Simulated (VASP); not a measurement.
A run of VASP 6.6.1 is set up as follows.

File INCAR:

```
ALGO     = Normal         # electronic algorithm
DIPOL    = 0.5 0.5 0.305
EDIFF    = 1E-6           # SCF threshold, eV
ENCUT    = 520            # plane-wave cutoff, eV
GGA      = PE             # functional
IDIPOL   = 3            
ISIF     = 2              # what is computed and relaxed
ISMEAR   = 0              # smearing method
IVDW     = 12             # dispersion correction
LASPH    = T              # aspherical terms in the spheres
LCHARG   = F              # write CHGCAR
LDIPOL   = T            
LREAL    = F              # projectors in reciprocal space
LWAVE    = F              # write WAVECAR
NBANDS   = 102            # bands
NELM     = 60             # most SCF steps
PREC     = Accurate       # precision mode
SIGMA    = 0.1            # smearing width, eV
```

The input KPOINTS:

```
k-points
0
Gamma
  5 5 1
```

POSCAR

```
W12CO
1.0
    5.4724694858      0.0000000000      0.0000000000
   -1.8241564953      5.1594937110      0.0000000000
    0.0000000000      0.0000000000     23.4132206217
W O C
12 1 1
Direct
    0.2500000000      0.2500000000      0.1708436470
    0.2500000000      0.7500000000      0.1708436470
    0.7500000000      0.2500000000      0.1708436470
    0.7500000000      0.7500000000      0.1708436470
    0.0000000000      0.0000000000      0.2640140555
    0.0000000000      0.5000000000      0.2640140555
    0.5000000000      0.0000000000      0.2640140555
    0.5000000000      0.5000000000      0.2640140555
    0.2500000000      0.2500000000      0.3572007780
    0.2500000000      0.7500000000      0.3572007780
    0.7500000000      0.2500000000      0.3572007780
    0.7500000000      0.7500000000      0.3572007780
    0.3333333333      0.3333333333      0.5237733339
    0.3333333333      0.3333333333      0.5728908824
```

Potentials or basis: VASP PAW PBE potentials, release 64 (W_sv, O, C).

The run is started by

```bash
$ cat potpaw_PBE.64/W_sv/POTCAR potpaw_PBE.64/O/POTCAR potpaw_PBE.64/C/POTCAR > POTCAR
$ mpirun -np 1 vasp_std > vasp.out
```

(1) Estimate the dispersion energy per atom.

(2) Predict the band gap on the k mesh.

(3) What does it give for the largest force?

## Answers

(1) -0.386 eV.

(2) zero (bands 89 and 90 overlap by 1.19 eV).

(3) 0.738 eV/Å.

Caveat: spin-orbit coupling is left out, which moves the levels of the heavy elements.

Timing: the PBE+D3(BJ) single point behind this (14 atoms in its input) needed 52 min of wall time on one MPI rank of Intel Xeon 8259CL. The host was shared with other jobs.
